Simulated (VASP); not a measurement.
# HC28 (a cell with a defect) in VASP: further runs

The runs below take HC28 (a cell with a defect) through relaxation of the atoms, single point, with PBE.

Program: VASP 6.6.1. These are calculated values, not measurements. Logs are shortened: lines on timing, memory, paths and dates and some standing lists are left out, and cuts for length are marked.

## Step 1: The cell of the first run

The cell holds a defect, 29 atoms: a = 6.526 Å, b = 6.526 Å, c = 8.465 Å, α = 90.00°, β = 90.00°, γ = 120.00°.

## Step 2: Relaxation of the atoms, PBE (with an interstitial atom)

File INCAR:

```
PREC     = Accurate       # precision mode
ENCUT    = 520            # plane-wave cutoff, eV
EDIFF    = 1E-6           # SCF threshold, eV
ISMEAR   = 0              # smearing method
SIGMA    = 0.1            # smearing width, eV
LREAL    = Auto         
LASPH    = T              # aspherical terms in the spheres
NELM     = 60             # most SCF steps
ALGO     = Normal         # electronic algorithm
ISIF     = 2              # what is computed and relaxed
LWAVE    = F              # write WAVECAR
LCHARG   = F              # write CHGCAR
GGA      = PE             # functional
IBRION   = 2              # ionic algorithm
NSW      = 80             # ionic steps
EDIFFG   = -0.02          # ionic threshold
KPAR     = 4
```

File KPOINTS:

```
Automatic mesh
0
Gamma
  4 4 3
```

File POSCAR:

```
HC28
1.0
    1.2332663983     -6.4082401833      0.0000000000
    4.9330655932      4.2721601222      0.0000000000
    0.0000000000      0.0000000000      8.4654490661
C H
28 1
Direct
    0.8571428571      0.2857142857      0.2500000000
    0.4285714286      0.1428571429      0.2500000000
    0.0000000000      0.0000000000      0.2500000000
    0.7142857143      0.5714285714      0.2500000000
    0.2857142857      0.4285714286      0.2500000000
    0.5714285714      0.8571428571      0.2500000000
    0.1428571429      0.7142857143      0.2500000000
    0.8571428571      0.2857142857      0.7500000000
    0.4285714286      0.1428571429      0.7500000000
    0.0000000000      0.0000000000      0.7500000000
    0.7142857143      0.5714285714      0.7500000000
    0.2857142857      0.4285714286      0.7500000000
    0.5714285714      0.8571428571      0.7500000000
    0.1428571429      0.7142857143      0.7500000000
    0.6666666667      0.3333333333      0.2500000000
    0.2380952381      0.1904761905      0.2500000000
    0.8095238095      0.0476190476      0.2500000000
    0.5238095238      0.6190476190      0.2500000000
    0.0952380952      0.4761904762      0.2500000000
    0.3809523810      0.9047619048      0.2500000000
    0.9523809524      0.7619047619      0.2500000000
    0.9047619048      0.5238095238      0.7500000000
    0.4761904762      0.3809523810      0.7500000000
    0.0476190476      0.2380952381      0.7500000000
    0.7619047619      0.8095238095      0.7500000000
    0.3333333333      0.6666666667      0.7500000000
    0.6190476190      0.0952380952      0.7500000000
    0.1904761905      0.9523809524      0.7500000000
    0.8470352405      0.9534711547     -0.0099366367
```

Potentials or basis: VASP PAW PBE potentials, release 64 (C, H).

On the command line:

```bash
$ cat potpaw_PBE.64/C/POTCAR potpaw_PBE.64/H/POTCAR > POTCAR
$ mpirun -np 4 vasp_std > vasp.out
```

OUTCAR:

```text
PREC = Accurate
   ENCUT = 520
   EDIFF = 1E-6
   ISMEAR = 0
   LREAL = Auto
   LASPH = T
   NELM = 60
   ISIF = 2
   GGA = PE
   IBRION = 2
   NSW = 80
   EDIFFG = -0.02

 ion  position               nearest neighbor table
   1  0.857  0.286  0.250-  15 1.42  17 1.42  19 1.42
   2  0.429  0.143  0.250-  15 1.42  16 1.42  20 1.42
   3  0.000  0.000  0.250-  17 1.42  21 1.42  16 1.42
   4  0.714  0.571  0.250-  18 1.42  21 1.42  15 1.42
   5  0.286  0.429  0.250-  18 1.42  19 1.42  16 1.42
   6  0.571  0.857  0.250-  20 1.42  18 1.42  17 1.42
[... 20 lines left out ...]
  27  0.619  0.095  0.750-   9 1.42  13 1.42   8 1.42
  28  0.190  0.952  0.750-  10 1.42  14 1.42   9 1.42
  29  0.847  0.953  0.990-

  LATTYP: Found a hexagonal cell.
 ALAT       =     6.5258323803
 C/A-ratio  =     1.2972213463

  Lattice vectors:

 A1 = (   1.2332663983,  -6.4082401833,   0.0000000000)
 A2 = (   4.9330655932,   4.2721601222,   0.0000000000)
 A3 = (   0.0000000000,   0.0000000000,   8.4654490661)

Analysis of symmetry for initial positions (statically):
=====================================================================
 Subroutine PRICEL returns:
 Original cell was already a primitive cell.

 Routine SETGRP: Setting up the symmetry group for a
 hexagonal supercell.

 Subroutine GETGRP returns: Found  1 space group operations
 (whereof  1 operations were pure point group operations)
 out of a pool of 24 trial point group operations.

The static configuration has the point symmetry C_1 .

Analysis of symmetry for dynamics (positions and initial velocities):
=====================================================================
 Subroutine PRICEL returns:
 Original cell was already a primitive cell.

 Routine SETGRP: Setting up the symmetry group for a
 hexagonal supercell.

 Subroutine GETGRP returns: Found  1 space group operations
 (whereof  1 operations were pure point group operations)
 out of a pool of 24 trial point group operations.

The dynamic configuration has the point symmetry C_1 .

 Subroutine INISYM returns: Found  1 space group operations
 (whereof  1 operations are pure point group operations),
 and found     1 'primitive' translations

----------------------------------------------------------------------------------------

                                     Primitive cell

  volume of cell :     312.2141

  direct lattice vectors                    reciprocal lattice vectors
     1.233266398 -6.408240183  0.000000000     0.115836402 -0.133756356  0.000000000
     4.933065593  4.272160122  0.000000000     0.173754604  0.033439089  0.000000000
     0.000000000  0.000000000  8.465449066     0.000000000  0.000000000  0.118127224

  length of vectors
     6.525832380  6.525832380  8.465449066     0.176943028  0.176943028  0.118127224

  position of ions in fractional coordinates (direct lattice)
     0.857142857  0.285714286  0.250000000
     0.428571429  0.142857143  0.250000000
     0.000000000  0.000000000  0.250000000
     0.714285714  0.571428571  0.250000000
     0.285714286  0.428571429  0.250000000
     0.571428571  0.857142857  0.250000000
[... 21 lines left out ...]
     0.190476191  0.952380952  0.750000000
     0.847035240  0.953471155  0.990063363

  ion indices of the primitive-cell ions
   primitive index   ion index
                 1           1
                 2           2
                 3           3
                 4           4
                 5           5
                 6           6
[... 21 lines left out ...]
                28          28
                29          29

----------------------------------------------------------------------------------------

 KPOINTS: Automatic mesh

Automatic generation of k-mesh.
 Grid dimensions read from file:
 generate k-points for:    4    4    3

 Generating k-lattice:

  Cartesian coordinates                     Fractional coordinates (reciprocal lattice)
     0.028959101 -0.033439089  0.000000000     0.250000000  0.000000000  0.000000000
[... 48 lines left out ...]
     AMIX_MAG =   1.60;   BMIX_MAG =  1.00
  volume/ion in A,a.u.               =      10.77        72.65
  Fermi-wavevector in a.u.,A,eV,Ry     =   1.166676  2.204697 18.519328  1.361132
  Thomas-Fermi vector in A             =   2.303186
   LORBIT       =      0    0 simple, 1 ext, 2 COOP (PROOUT), +10 PAW based schemes
   GGA     = PE    functional components
   LHFCALC =     F    Hartree Fock is set to
   AEXX    =    0.0000 exact exchange contribution
   IVDW    =     0    specifies the selected vdW correction
   LEPSILON=     F    determine dielectric tensor
   LRPA    =     F    only Hartree local field effects (RPA)
 conjugate gradient relaxation of ions
 non-spin polarized calculation
 Gauss-broadening in eV      SIGMA  =   0.10
  energy-cutoff  :      520.00
  volume of cell :      312.21
 maximum number of plane-waves:      8422
 NGX is ok and might be reduce to    50

--------------------------------------- Ionic step        1  -------------------------------------------

 number of electron     112.9999997 magnetization

 Free energy of the ion-electron system (eV)
  ---------------------------------------------------
  ext. energy  EPLUGINS =         0.00000000
  ---------------------------------------------------
  free energy    TOTEN  =      -258.67563096 eV

  energy without entropy =     -258.63947085  energy(sigma->0) =     -258.65755091

------------------------ aborting loop because EDIFF is reached ----------------------------------------

  FORCE on cell =-STRESS in cart. coord.  units (eV):
  Direction    XX          YY          ZZ          XY          YZ          ZX
  --------------------------------------------------------------------------------------
  -------------------------------------------------------------------------------------
  Total        1.3299134      1.4150629      0.2282731     -0.2639981     -0.2183565     -0.2533906
  in kB        6.8246674      7.2616259      1.1714204     -1.3547495     -1.1205322     -1.3003152
  external PRESSURE =       5.0859046 kB  Pullay stress =       0.0000000 kB
[... 170 lines left out ...]
  FREE ENERGIE OF THE ION-ELECTRON SYSTEM (eV)
  ---------------------------------------------------
  free  energy   TOTEN  =      -258.6848654671 eV

  energy  without entropy=     -258.6495258104  energy(sigma->0) =     -258.66719564

[... ionic steps 4 to 64 ...]

--------------------------------------- Ionic step       65  -------------------------------------------

 number of electron     113.0000001 magnetization

------------------------ aborting loop because EDIFF is reached ----------------------------------------
[... 121 lines left out ...]
--------------------------------------- Ionic step       67  -------------------------------------------

 number of electron     113.0000001 magnetization

 Free energy of the ion-electron system (eV)
  ---------------------------------------------------
  ext. energy  EPLUGINS =         0.00000000
  ---------------------------------------------------
  free energy    TOTEN  =      -260.21113044 eV

  energy without entropy =     -260.17431427  energy(sigma->0) =     -260.19272236

 E-fermi :   3.1527     XC(G=0):  -8.8343

 val. band max:        3.1073025626   @ k =   0.5000   0.5000   0.3333
 cond. band min:       3.2050544171   @ k =  -0.0000   0.2500   0.0000
 fundamental gap:      0.0977518546
 Fermi energy:         3.1526583893

 k-point     1 :       0.0000    0.0000    0.0000
  band No.  band energies     occupation
      1     -16.6899      2.00000
      2     -16.4962      2.00000
      3     -13.4015      2.00000
      4     -13.3943      2.00000
      5     -13.3932      2.00000
      6     -13.3861      2.00000
[... 1693 lines left out ...]
     67       8.4564      0.00000
     68       8.6890      0.00000

 [... further k-points ...]

 [bands above 68 left out]

------------------------ aborting loop because EDIFF is reached ----------------------------------------

  FORCE on cell =-STRESS in cart. coord.  units (eV):
  Direction    XX          YY          ZZ          XY          YZ          ZX
  --------------------------------------------------------------------------------------
  -------------------------------------------------------------------------------------
  Total        4.0197950      4.0261914      0.0509806     -0.0004823      0.0226063     -0.0061955
  in kB       20.6282328     20.6610571      0.2616154     -0.0024750      0.1160082     -0.0317931
  external PRESSURE =      13.8503018 kB  Pullay stress =       0.0000000 kB
[... 44 lines left out ...]
  FREE ENERGIE OF THE ION-ELECTRON SYSTEM (eV)
  ---------------------------------------------------
  free  energy   TOTEN  =      -260.2111304435 eV

  energy  without entropy=     -260.1743142729  energy(sigma->0) =     -260.19272236

 reached required accuracy - stopping structural energy minimisation
```

It took 61 min on 4 MPI ranks of AMD EPYC 9R45 (Zen 5), shared host; peak memory 0.63 GiB.

Results:

```
Free energy                  : -260.2111 eV
Energy gained by relaxing    : 52.9 meV/atom
Ionic steps                  : 67
Pressure after relaxing      : 1.4 GPa
Largest force after relaxing : 0.018 eV/Å
Band gap on the k mesh       : zero (an odd number of electrons rules out a gap without spin polarisation)
```

Forces on the atoms (eV/Å):
```
C   -0.007  0.003  0.002
C    0.002 -0.009  0.001
C   -0.002  0.001  0.001
C   -0.010  0.003 -0.001
C   -0.001  0.008  0.000
C    0.002  0.004  0.001
C    0.000 -0.002  0.000
C   -0.005 -0.009 -0.005
C    0.004 -0.011  0.000
C   -0.007  0.006  0.006
C    0.005  0.010  0.000
C    0.015  0.002 -0.001
C    0.004  0.008  0.011
C   -0.007 -0.005 -0.005
C    0.003  0.004  0.001
C   -0.003  0.008  0.002
C    0.000 -0.004  0.004
C    0.001 -0.002  0.001
C    0.003 -0.007  0.001
C   -0.002  0.002  0.003
C    0.009  0.004  0.000
C    0.008 -0.006 -0.008
C   -0.009 -0.011 -0.011
C    0.001  0.000 -0.003
C   -0.006 -0.017 -0.002
C    0.000  0.006 -0.003
C   -0.004 -0.001 -0.001
C    0.004  0.004 -0.006
H    0.005  0.012  0.012
```

Step by step:
| step | energy change (eV) | largest force (eV/Å) | pressure (GPa) |
| --- | --- | --- | --- |
| 1 | 0.0000 | 0.4644 | 0.51 |
| 3 | -0.0092 | 0.3221 | 0.51 |
| 5 | -0.0156 | 0.1438 | 0.51 |
| 7 | -0.0197 | 0.1613 | 0.49 |
| 9 | -0.0234 | 0.2405 | 0.49 |
| 11 | -0.0308 | 0.1869 | 0.47 |
| 13 | -0.0314 | 0.2108 | 0.46 |
| 15 | -0.0331 | 0.2425 | 0.45 |
| 17 | -0.0460 | 0.3786 | 0.42 |
| 19 | -0.1499 | 1.0659 | 0.21 |
| 21 | -0.3059 | 2.1997 | -0.11 |
| 23 | -0.3070 | 2.2493 | -0.12 |
| 25 | -0.3087 | 2.3160 | -0.12 |
| 27 | -0.3180 | 2.3177 | -0.12 |
| 29 | -0.3544 | 2.3272 | -0.12 |
| 31 | -0.4843 | 2.3557 | -0.07 |
| 33 | -0.6680 | 2.2354 | 0.51 |
| 35 | -0.7810 | 2.0212 | 0.43 |
| 37 | -1.0296 | 1.7436 | 0.84 |
| 39 | -1.2109 | 1.3478 | 0.83 |
| 41 | -1.3671 | 1.1067 | 0.89 |
| 43 | -1.4724 | 0.8218 | 1.07 |
| 45 | -1.4957 | 0.3561 | 1.12 |
| 47 | -1.5063 | 0.2622 | 1.17 |
| 49 | -1.5136 | 0.2950 | 1.24 |
| 51 | -1.5230 | 0.2063 | 1.39 |
| 53 | -1.5275 | 0.1967 | 1.41 |
| 55 | -1.5322 | 0.1360 | 1.39 |
| 57 | -1.5337 | 0.0934 | 1.41 |
| 59 | -1.5343 | 0.0570 | 1.40 |
| 61 | -1.5348 | 0.0646 | 1.38 |
| 63 | -1.5351 | 0.0496 | 1.38 |
| 65 | -1.5354 | 0.0335 | 1.39 |
| 67 | -1.5355 | 0.0184 | 1.39 |

Final structure:
```xyz
29
Lattice="1.2333 -6.4082 0.0000 4.9331 4.2722 0.0000 0.0000 0.0000 8.4654" Properties=species:S:1:pos:R:3 pbc="T T T"
C     2.4465   -4.2895    2.1511
C     1.2128   -2.1534    2.1508
C     4.9129    4.2545    2.1509
C     3.6792   -2.1537    2.1522
C     2.4458   -0.0173    2.1511
C     4.9126   -0.0170    2.1508
C     3.6791    2.1184    2.1513
C     2.5359   -4.2527    6.3265
C     1.3068   -2.1148    6.2645
C     0.1040    0.0043    6.3731
C     3.7437   -2.1331    6.3747
C     2.5434    0.0186    6.3255
C     5.0057    0.0553    6.3732
C     3.7736    2.1616    6.3261
C     2.4457   -2.8657    2.1513
C     1.2131   -0.7298    2.1505
C     1.2131   -5.0013    2.1506
C     3.6790   -0.7292    2.1513
C     2.4460    1.4067    2.1511
C     4.9125    1.4070    2.1507
C     4.9125   -2.8659    2.1514
C     3.7579   -3.5392    6.3324
C     2.5405   -1.4083    6.3090
C     1.3144    0.7200    6.3307
C     5.0066   -1.4029    6.6850
C     3.7808    0.7462    6.3310
C     1.3017   -3.5365    6.3082
C     5.0110    2.8720    6.3079
H     5.0067   -1.4056    7.8147
```

Caveat: the cell differs from its parent crystal (with an interstitial atom); an odd number of electrons without spin polarisation forces a metal; a magnetic or distorted state may lie lower.

## Step 3: Single point, PBE

File INCAR:

```
PREC     = Accurate       # precision mode
ENCUT    = 520            # plane-wave cutoff, eV
EDIFF    = 1E-7           # SCF threshold, eV
ISMEAR   = 0              # smearing method
SIGMA    = 0.1            # smearing width, eV
LREAL    = Auto         
LASPH    = True           # aspherical terms in the spheres
NELM     = 60             # most SCF steps
ALGO     = Normal         # electronic algorithm
ISIF     = 2              # what is computed and relaxed
LWAVE    = False          # write WAVECAR
LCHARG   = False          # write CHGCAR
GGA      = PE             # functional
NBANDS   = 76             # bands
```

KPOINTS is that of step 2.

File POSCAR:

```
HC28
1.0
    4.9330655670     -4.2721600996      0.0000000000
   -6.1663319588     -2.1360800497      0.0000000000
    0.0000000000      0.0000000000     -8.4654494173
C H
28 1
Direct
    0.6168182911      0.8500226890      0.7524699146
    0.1924186826      0.7063455239      0.7580900533
    0.7634229811      0.5575370648      0.7524624726
    0.3366461362      0.4210108181      0.7580457556
    0.9070859255      0.2767858359      0.7580520163
    0.4787118700      0.1347193190      0.7653083352
    0.0558959215     -0.0033989014      0.7524637720
    0.5198572396      0.8705744168      0.2479821090
    0.0913690196      0.7276702576      0.2479189109
    0.6626408609      0.5847534383      0.2479795102
    0.2341328806      0.4419763434      0.2480183740
    0.8055862134      0.2991529847      0.2480078607
    0.3770115726      0.1562526659      0.2480125858
   -0.0515055818      0.0135079636      0.2479842353
    0.3825560106      0.6603064692      0.7574563008
    0.9531183159      0.5129662442      0.7574518119
    0.5271236030      0.3726927630      0.7601537358
    0.1004627033      0.2308753586      0.7574235795
    0.6682807214      0.0863000272      0.7601788969
    0.2407317165      0.9451493011      0.7601935447
    0.8120366035      0.8013869252      0.7158039345
    0.4721899990      0.6324546345      0.2480057344
    0.0436783648      0.4895818548      0.2479775020
    0.6150767374      0.3466820938      0.2480189647
    0.1866013863      0.2039539684      0.2480184922
    0.7579453315      0.0610792638      0.2480134127
    0.3293934614      0.9181815997      0.2479881335
    0.9008629983      0.7753019574      0.2479226910
    0.8121198628      0.8013959619      0.5824133790
```

Potentials or basis: VASP PAW PBE potentials, release 64 (C, H).

On the command line:

```bash
$ cat potpaw_PBE.64/C/POTCAR potpaw_PBE.64/H/POTCAR > POTCAR
$ mpirun -np 1 vasp_std > vasp.out
```

Wall time 10 min (1 thread of AMD EPYC 9R45 (Zen 5), shared host); peak memory 0.58 GiB.

It converged, with:

```yaml
Free_energy: -260.2090 eV
Pressure: 1.4 GPa
Largest_force: 0.027 eV/Å
Band_gap_on_the_k_mesh: zero (an odd number of electrons rules out a gap without spin polarisation)
```

Forces in eV/Å, atoms in the order of the input:
```
C    0.002 -0.009 -0.009
C   -0.001  0.000 -0.003
C   -0.013 -0.004 -0.002
C    0.007 -0.003 -0.002
C    0.001 -0.006  0.000
C   -0.005 -0.005 -0.005
C   -0.004  0.005 -0.005
C    0.001  0.001  0.002
C   -0.005  0.007  0.005
C    0.000  0.008 -0.003
C    0.008 -0.001  0.005
C   -0.002  0.001  0.002
C    0.000 -0.006 -0.001
C    0.005 -0.007  0.000
C   -0.002  0.015 -0.001
C    0.001 -0.002 -0.002
C   -0.002  0.003  0.001
C   -0.006  0.004 -0.007
C   -0.005 -0.002 -0.003
C    0.006  0.004 -0.004
C    0.002  0.002  0.000
C   -0.001 -0.008  0.002
C    0.006  0.009  0.004
C    0.006 -0.004  0.001
C   -0.001  0.002 -0.001
C    0.004 -0.001 -0.004
C   -0.004 -0.006  0.003
C    0.002  0.003  0.001
H   -0.001  0.001  0.027
```

Stress tensor (GPa, compression positive):
```
 2.07  0.00  0.01
 0.00  2.07 -0.01
 0.01 -0.01  0.04
```

Levels at points of the mesh, in eV from the Fermi level:
| k point | band 54 | band 55 | band 56 | band 57 | band 58 | band 59 | band 60 | band 61 |
| --- | --- | --- | --- | --- | --- | --- | --- | --- |
| (0.00, 0.00, 0.00) | -3.37 | -3.00 | -3.00 | 0.19 | 2.95 | 3.60 | 3.60 | 3.63 |
| (0.50, 0.00, 0.00) | -1.97 | -1.90 | -1.69 | -0.06 | 1.10 | 1.14 | 1.24 | 1.41 |
| (0.00, 0.50, 0.00) | -1.97 | -1.90 | -1.69 | -0.05 | 1.13 | 1.15 | 1.36 | 1.38 |
| (0.50, 0.50, 0.00) | -2.00 | -1.88 | -1.63 | -0.06 | 1.11 | 1.13 | 1.36 | 1.39 |

Caveat: an odd number of electrons without spin polarisation forces a metal; a magnetic or distorted state may lie lower.

The gap in the log of VASP goes by the Fermi energy; the results here count the filled bands.